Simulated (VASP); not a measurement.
A run of VASP 6.6.1 is set up as follows.

Contents of INCAR:

```
SYSTEM = BN
PREC = Accurate
ENCUT = 600
EDIFF = 1E-6
ISMEAR = 0
SIGMA = 0.05
LREAL = .False.
LASPH = .True.
NELM = 120
ALGO = Normal
ISIF = 2
LWAVE = .False.
LCHARG = .False.
GGA = CA
NBANDS = 11
GGA_COMPAT = .False.
```

The input KPOINTS:

```
regular mesh
0
Gamma
  12 12 12
  0 0 0
```

Contents of POSCAR:

```
BN
1.0
    0.0000000000      1.7856916957      1.7856916957
    1.7856916957      0.0000000000      1.7856916957
    1.9383088126      1.9383088126     -0.1526171169
B N
1 1
Direct
    0.0000000000      0.0000000000      0.0000000000
    0.7500000000      0.7500000000      0.7500000000
```

Potentials or basis: VASP PAW LDA potentials, release 64 (B, N).

Command:

```sh
$ cat potpaw_LDA.64/B/POTCAR potpaw_LDA.64/N/POTCAR > POTCAR
$ mpirun -np 1 vasp_std > vasp.out
```

(1) Predict the largest force.

(2) Estimate the pressure.

## Answers

(1) 0.875 eV/Å.

(2) -30.8 GPa.

Caveat: the cell stands under tension.

The LDA single point behind this (2 atoms in its input) took 15 s (wall time) on one MPI rank of Intel Xeon Platinum 8375C (Ice Lake). The host was shared, so the time is rough.
